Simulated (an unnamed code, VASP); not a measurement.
## Two plane-wave programs on C

INCAR

```
SYSTEM = C
PREC = Accurate ; ENCUT = 600
EDIFF = 1E-7 ; ISMEAR = 0
SIGMA = 0.1 ; LREAL = .False.
LASPH = .True. ; NELM = 100
ALGO = Normal ; ISIF = 3
LWAVE = .False. ; LCHARG = .False.
GGA = PE ; IBRION = 2
NSW = 90 ; EDIFFG = -0.04
```

The input KPOINTS:

```
Automatic mesh
0
Gamma
  6 6 6
  0 0 0
```

File POSCAR:

```
C
1.0
    2.5779557300      0.0000000000      0.0000000000
   -1.2889778600      2.2325751500      0.0000000000
    0.0000000000      0.0000000000      2.7274524800
C
3
Direct
    0.1228520300      0.8771479700      0.6666666700
    0.1228520300      0.2457040600      0.3333333300
    0.7542959400      0.8771479700      0.0000000000
```

Input for the unnamed code:

```yaml
crystal:
  lattice:
    - [2.57795573, 0.0, 0.0]
    - [-1.28897786, 2.23257515, 0.0]
    - [0.0, 0.0, 2.72745248]
  atoms:
    - { symbol: C, position: [0.12285203, 0.87714797, 0.66666667] }
    - { symbol: C, position: [0.12285203, 0.24570406, 0.33333333] }
    - { symbol: C, position: [0.75429594, 0.87714797, 0.0] }
basis:
  ecutwfc: 420
kpoints:
  mp_grid: { grid: [6, 6, 6] }
hamiltonian:
  xc: pbe
scf:
  occupations: { method: gaussian, width: 0.1 }
  lower_state_search: "off"
output:
  forces: true
  stress: true
  eigenvalues: true
relax:
  adjacent_minimum: "off"
  f_tol: 0.04
  max_steps: 70
  cell: { stress_tol: 0.4 }
```

Alike in both runs: task relaxation of cell and atoms; functional PBE; k mesh 6 × 6 × 6; occupations gaussian, width 0.1 eV; no spin polarisation.

```csv
,VASP,unnamed code
version,VASP 6.6.1,unnamed code
potentials or method,"VASP PAW PBE potentials, release 64 (C), cutoff 600 eV","scalar-relativistic, plane waves, PAW"
valence electrons in the cell,12,12
```

```csv
,VASP,unnamed code,unnamed code less VASP
relaxed volume (Å³/atom),12.31,5.49,-6.825
relaxed cell length with the largest relative difference (Å),3.815,2.800,-1.0153
```

One of these differences is far larger than is usual between the two programs; its cause wasn't traced.

The k mesh is coarse, so the values compare programs but aren't converged. Noted on VASP's run: the volume moved by over 15 %.

Time and hardware:

- unnamed code: 13 s of wall time on 1 thread of an Arm Neoverse N1, started by `dft run input.yaml --threads 1 --pin off --max-ram 2560MiB --backend cpu --events-out ev --progress --plain --runs-dir out`.

Each run was timed once on a host shared with other jobs, which can slow it. The unnamed code's time covers its whole relaxation, of 9 steps. The unnamed code was a development build.
